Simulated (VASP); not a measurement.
# RbLaY2 (R-3m) in VASP: single point with PBEsol

Aim: the single point of RbLaY2 with PBEsol.

Program: VASP 6.6.1. These are calculated values, not measurements. Logs are shortened: lines on timing, memory, paths and dates and some standing lists are left out, and cuts for length are marked.

## 1. The cell of the first run

Symmetry: R-3m, No. 166, trigonal system. Conventional cell: a = 4.481 Å, b = 4.481 Å, c = 23.973 Å, α = 90.00°, β = 90.00°, γ = 120.00°. Y (site symmetry 3m) has 3 La at 2.94 Å and 3 Rb at 3.66 Å and 3 Y at 3.81 Å within 3.9 Å. La (site symmetry -3m) has 6 Y at 2.94 Å within 3.9 Å. Within 4.8 Å of Rb (site symmetry -3m) lie 6 Y at 3.66 Å and 6 Rb at 4.48 Å and 6 La at 4.76 Å.

## 2. Single point, PBEsol

INCAR

```
PREC     = Accurate       # precision mode
ENCUT    = 500            # plane-wave cutoff, eV
EDIFF    = 1E-6           # SCF threshold, eV
ISMEAR   = -1             # smearing method
SIGMA    = 0.0155         # smearing width, eV
LREAL    = F              # projectors in reciprocal space
LASPH    = T              # aspherical terms in the spheres
NELM     = 200            # most SCF steps
ALGO     = Normal         # electronic algorithm
ISIF     = 2              # what is computed and relaxed
LWAVE    = F              # write WAVECAR
LCHARG   = F              # write CHGCAR
GGA      = PS             # functional
NBANDS   = 29             # bands
GGA_COMPAT= F            
LMAXMIX  = 6              # l up to which the mixer works
```

KPOINTS

```
regular mesh
0
Gamma
  6 6 6
```

POSCAR

```
RbLaY2
1.0
    4.4805167632      0.0000000000      0.0000000000
   -2.2402583816      3.8802413390     -0.0000007284
    0.0000000000     -2.5868260594      7.9911084856
Y La Rb
2 1 1
Direct
    0.2251250259      0.4502500519      0.6753750778
    0.7748749741      0.5497499481      0.3246249222
    0.5000000000      0.0000000000      0.5000000000
    0.0000000000      0.0000000000      0.0000000000
```

Potentials or basis: VASP PAW PBE potentials, release 64 (Y_sv, La, Rb_sv).

The run is started by

```sh
$ cat potpaw_PBE.64/Y_sv/POTCAR potpaw_PBE.64/La/POTCAR potpaw_PBE.64/Rb_sv/POTCAR > POTCAR
$ mpirun -np 1 vasp_std > vasp.out
```

OUTCAR:

```text
PREC = Accurate
   ENCUT = 500
   EDIFF = 1E-6
   ISMEAR = -1
   LREAL = F
   LASPH = T
   NELM = 200
   ISIF = 2
   GGA = PS

 ion  position               nearest neighbor table
   1  0.225  0.450  0.675-   3 2.94   3 2.94   3 2.94   4 3.66   4 3.66   4 3.66   2 3.81   2 3.81
                             2 3.81
   2  0.775  0.550  0.325-   3 2.94   3 2.94   3 2.94   4 3.66   4 3.66   4 3.66   1 3.81   1 3.81
                             1 3.81
   3  0.500  0.000  0.500-   1 2.94   2 2.94   1 2.94   2 2.94   1 2.94   2 2.94
   4  0.000  0.000  0.000-   2 3.66   1 3.66   2 3.66   1 3.66   1 3.66   2 3.66

  LATTYP: Found a trigonal (rhomboedric) cell.
 ALAT       =     8.3993740178
 COS(alpha) =     0.8577237610

  Lattice vectors:

 A1 = (  -0.0000000000,  -2.5868260594,   7.9911084856)
 A2 = (   2.2402583816,   1.2934152796,   7.9911077572)
 A3 = (  -2.2402583816,   1.2934152796,   7.9911077572)

Analysis of symmetry for initial positions (statically):
=====================================================================
 Subroutine PRICEL returns:
 Original cell was already a primitive cell.

 Routine SETGRP: Setting up the symmetry group for a
 trigonal (rhombohedral) supercell.

 Subroutine GETGRP returns: Found 12 space group operations
 (whereof 12 operations were pure point group operations)
 out of a pool of 12 trial point group operations.

The static configuration has the point symmetry D_3d.

Analysis of symmetry for dynamics (positions and initial velocities):
=====================================================================
 Subroutine PRICEL returns:
 Original cell was already a primitive cell.

 Routine SETGRP: Setting up the symmetry group for a
 trigonal (rhombohedral) supercell.

 Subroutine GETGRP returns: Found 12 space group operations
 (whereof 12 operations were pure point group operations)
 out of a pool of 12 trial point group operations.

The dynamic configuration has the point symmetry D_3d.

 Subroutine INISYM returns: Found 12 space group operations
 (whereof 12 operations are pure point group operations),
 and found     1 'primitive' translations

----------------------------------------------------------------------------------------

                                     Primitive cell

  volume of cell :     138.9293

  direct lattice vectors                    reciprocal lattice vectors
     4.480516763  0.000000000  0.000000000     0.223188541  0.128857972  0.041713007
    -2.240258382  3.880241339 -0.000000728     0.000000000  0.257715944  0.083426013
     0.000000000 -2.586826059  7.991108486     0.000000000  0.000000023  0.125139092

  length of vectors
     4.480516763  4.480516763  8.399374018     0.261069870  0.270882645  0.125139092

  position of ions in fractional coordinates (direct lattice)
     0.225125026  0.450250052  0.675375078
     0.774874974  0.549749948  0.324624922
     0.500000000  0.000000000  0.500000000
     0.000000000  0.000000000  0.000000000

  ion indices of the primitive-cell ions
   primitive index   ion index
                 1           1
                 2           2
                 3           3
                 4           4

----------------------------------------------------------------------------------------

 KPOINTS: regular mesh

Automatic generation of k-mesh.
 Grid dimensions read from file:
 generate k-points for:    6    6    6

 Generating k-lattice:

  Cartesian coordinates                     Fractional coordinates (reciprocal lattice)
     0.037198090  0.021476329  0.006952168     0.166666667  0.000000000  0.000000000
     0.000000000  0.042952657  0.013904336     0.000000000  0.166666667  0.000000000
     0.000000000  0.000000004  0.020856515     0.000000000  0.000000000  0.166666667

  Length of vectors
     0.043511645  0.045147108  0.020856515

  Shift w.r.t. Gamma in fractional coordinates (k-lattice)
     0.000000000  0.000000000  0.000000000

 Subroutine IBZKPT returns following result:
 ===========================================

 Found     32 irreducible k-points:

 Following reciprocal coordinates:
            Coordinates               Weight
  0.000000  0.000000  0.000000      1.000000
  0.166667 -0.000000  0.000000      6.000000
  0.333333 -0.000000  0.000000      6.000000
  0.500000  0.000000  0.000000      3.000000
  0.000000  0.166667  0.000000      6.000000
  0.166667  0.166667 -0.000000     12.000000
[... 16 lines left out ...]
  0.000000  0.333333  0.166667      6.000000
  0.166667  0.333333  0.166667     12.000000
 [... further k-points ...]
   k-points           NKPTS =     32   k-points in BZ     NKDIM =     32   number of bands    NBANDS=     29
   number of dos      NEDOS =    301   number of ions     NIONS =      4
   total plane-waves  NPLWV =  82944
   dimension x,y,z NGX =    36 NGY =   36 NGZ =   64
   dimension x,y,z NGXF=    72 NGYF=   72 NGZF=  128
   ions per type =               2   1   1
   NGX,Y,Z   is equivalent  to a cutoff of  13.36, 13.36, 12.67 a.u.
   NGXF,Y,Z  is equivalent  to a cutoff of  26.72, 26.72, 25.33 a.u.
 SYSTEM =  unknown system
   PREC   = accura    normal or accurate (medium, high low for compatibility)
   ISTART =      0    job   : 0-new  1-cont  2-samecut
   ICHARG =      2    charge: 1-file 2-atom 10-const
   ISPIN  =      1    spin polarized calculation?
   LNONCOLLINEAR =      F non collinear calculations
   LSORBIT =      F    spin-orbit coupling
   LASPH  =      T    aspherical Exc in radial PAW
   ENCUT  =  500.0 eV  36.75 Ry    6.06 a.u.   8.17  8.17 15.31*2*pi/ulx,y,z
   NELM   =    200;   NELMIN=  2; NELMDL= -5     # of ELM steps
   EDIFF  = 0.1E-05   stopping-criterion for ELM
   LREAL  =      F    real-space projection
   EDIFFG = 0.1E-04   stopping-criterion for IOM
   NSW    =      0    number of steps for IOM
   IBRION =     -1    ionic relax: 0-MD 1-quasi-New 2-CG
   NFREE  =      0    steps in history (QN), initial steepest desc. (CG)
   ISIF   =      2    stress and relaxation
   ISYM   =      2    0-nonsym 1-usesym 2-fastsym
   POTIM  = 0.5000    time-step for ionic-motion
   TEBEG  =    0.0;   TEEND  =   0.0 temperature during run
   PSTRESS=    0.0 pullay stress
   NELECT =      42.0000    total number of electrons
   NUPDOWN=      -1.0000    fix difference up-down
   EMIN   =  10.00;   EMAX   =-10.00  energy-range for DOS
   EFERMI =   0.00;   METHOD = LEGACY
   ISMEAR =    -1;   SIGMA  =   0.02  broadening in eV -4-tet -1-fermi 0-gaus
   EFERMI_NEDOS =   21; number of points for ismear=-14 and -15
   IALGO  =     38    algorithm
   IMIX   =      4    mixing-type and parameters
     AMIX     =   0.40;   BMIX     =  1.00
     AMIX_MAG =   1.60;   BMIX_MAG =  1.00
  volume/ion in A,a.u.               =      34.73       234.39
  Fermi-wavevector in a.u.,A,eV,Ry     =   1.098736  2.076310 16.425233  1.207221
  Thomas-Fermi vector in A             =   2.235118
   LORBIT       =      0    0 simple, 1 ext, 2 COOP (PROOUT), +10 PAW based schemes
   GGA     = PS    functional components
   LHFCALC =     F    Hartree Fock is set to
   AEXX    =    0.0000 exact exchange contribution
   IVDW    =     0    specifies the selected vdW correction
   LEPSILON=     F    determine dielectric tensor
   LRPA    =     F    only Hartree local field effects (RPA)
 non-spin polarized calculation
  energy-cutoff  :      500.00
  volume of cell :      138.93
 maximum number of plane-waves:      3541
 NGX is ok and might be reduce to    36

 number of electron      42.0000000 magnetization

 Free energy of the ion-electron system (eV)
  ---------------------------------------------------
  ext. energy  EPLUGINS =         0.00000000
  ---------------------------------------------------
  free energy    TOTEN  =       -16.46669946 eV

  energy without entropy =      -16.46244980  energy(sigma->0) =      -16.46457463

 E-fermi :   4.0252     XC(G=0):  -9.0972

 val. band max:        4.0116456055   @ k =   0.1667   0.1667  -0.0000
 cond. band min:       4.0375983293   @ k =   0.3333   0.3333   0.1667
 fundamental gap:      0.0259527238
 Fermi energy:         4.0252401422

 k-point     1 :       0.0000    0.0000    0.0000
  band No.  band energies     occupation
      1     -38.8378      2.00000
      2     -38.8146      2.00000
      3     -28.2441      2.00000
      4     -23.9451      2.00000
      5     -18.9592      2.00000
      6     -18.9592      2.00000
[... 21 lines left out ...]
     28       6.2728      0.00000
     29       6.2729      0.00000

 k-point     2 :       0.1667   -0.0000    0.0000
  band No.  band energies     occupation
      1     -38.8350      2.00000
      2     -38.8148      2.00000
      3     -28.2493      2.00000
      4     -23.9411      2.00000
      5     -19.0136      2.00000
      6     -19.0015      2.00000
[... 21 lines left out ...]
     28       6.1860      0.00000
     29       6.1976      0.00000

 k-point     3 :       0.3333   -0.0000    0.0000
  band No.  band energies     occupation
      1     -38.8286      2.00000
      2     -38.8161      2.00000
      3     -28.2595      2.00000
      4     -23.9332      2.00000
      5     -19.0739      2.00000
      6     -19.0440      2.00000
[... 21 lines left out ...]
     28       5.8566      0.00000
     29       6.1959      0.00000

 k-point     4 :       0.5000    0.0000    0.0000
  band No.  band energies     occupation
      1     -38.8242      2.00000
      2     -38.8179      2.00000
      3     -28.2646      2.00000
      4     -23.9293      2.00000
      5     -19.0975      2.00000
      6     -19.0618      2.00000
[... 597 lines left out ...]
     28       5.7243      0.00000
     29       6.2333      0.00000

 k-point    23 :       0.0000    0.3333    0.1667
  band No.  band energies     occupation
      1     -38.8286      2.00000
      2     -38.8161      2.00000
      3     -28.2595      2.00000
      4     -23.9332      2.00000
      5     -19.0728      2.00000
      6     -19.0443      2.00000
[... 21 lines left out ...]
     28       6.0739      0.00000
     29       6.2618      0.00000

 k-point    24 :       0.1667    0.3333    0.1667
  band No.  band energies     occupation
      1     -38.8245      2.00000
      2     -38.8176      2.00000
      3     -28.2646      2.00000
      4     -23.9293      2.00000
      5     -19.0892      2.00000
      6     -19.0677      2.00000
[... 21 lines left out ...]
     28       5.9321      0.00000
     29       6.2117      0.00000

 [... further k-points ...]

------------------------ aborting loop because EDIFF is reached ----------------------------------------

  FORCE on cell =-STRESS in cart. coord.  units (eV):
  Direction    XX          YY          ZZ          XY          YZ          ZX
  --------------------------------------------------------------------------------------
  -------------------------------------------------------------------------------------
  Total        2.1729763      2.1729763      4.6980787     -0.0000000      0.0000005      0.0000000
  in kB       25.0594615     25.0594615     54.1797536     -0.0000000      0.0000055      0.0000000
  external PRESSURE =      34.7662256 kB  Pullay stress =       0.0000000 kB

 VOLUME and BASIS-vectors are now :
 -----------------------------------------------------------------------------
  energy-cutoff  :      500.00
  volume of cell :      138.93
      direct lattice vectors                 reciprocal lattice vectors
     4.480516763  0.000000000  0.000000000     0.223188541  0.128857972  0.041713007
    -2.240258382  3.880241339 -0.000000728     0.000000000  0.257715944  0.083426013
     0.000000000 -2.586826059  7.991108486     0.000000000  0.000000023  0.125139092

 POSITION                                       TOTAL-FORCE (eV/Angst)
 -----------------------------------------------------------------------------------
     -0.00000      0.00000      5.39700         0.000000      0.000000      0.004264
      2.24026      1.29341      2.59411        -0.000000     -0.000000     -0.004264
      2.24026     -1.29341      3.99555         0.000000     -0.000000     -0.000000
      0.00000      0.00000      0.00000        -0.000000      0.000000     -0.000000
 -----------------------------------------------------------------------------------
    total drift:                                0.000000     -0.000000      0.000000

  FREE ENERGIE OF THE ION-ELECTRON SYSTEM (eV)
  ---------------------------------------------------
  free  energy   TOTEN  =       -16.4666994562 eV

  energy  without entropy=      -16.4624498020  energy(sigma->0) =      -16.46457463
```

Wall time 2.3 min (1 thread of Intel Xeon Platinum 8375C at 2.90GHz (Ice Lake), shared host); peak memory 0.38 GiB.

Results:

| Quantity | Value |
| --- | --- |
| Free energy | -16.4667 eV |
| Pressure | 3.5 GPa |
| Largest force | 0.004 eV/Å |
| Band gap on the k mesh | zero (bands 21 and 22 overlap by 0.74 eV) |

Forces in eV/Å, atoms in the order of the input:
```
Y    0.000  0.000  0.004
Y    0.000  0.000 -0.004
La   0.000  0.000  0.000
Rb   0.000  0.000  0.000
```

Stress tensor (GPa, compression positive):
```
2.51 0.00 0.00
0.00 2.51 0.00
0.00 0.00 5.42
```

Levels at points of the mesh, in eV from the Fermi level:
```
           k point  band 19  band 20  band 21  band 22  band 23  band 24
(0.00, 0.00, 0.00)    -1.19    -0.92    -0.73    -0.47    -0.47    -0.19
(0.50, 0.00, 0.00)    -0.73    -0.42    -0.36     0.23     0.57     0.78
(0.00, 0.50, 0.00)    -0.80    -0.60     0.18     0.41     0.60     0.94
(0.00, 0.00, 0.50)    -1.15    -1.15    -0.58    -0.41    -0.38    -0.38
```

Caveat: the cell stands under pressure; the PAW data sets were made with another functional, which shifts forces and pressure a little; spin-orbit coupling is left out, which moves the levels of the heavy elements.

The gap in the log of VASP goes by the Fermi energy; the results here count the filled bands.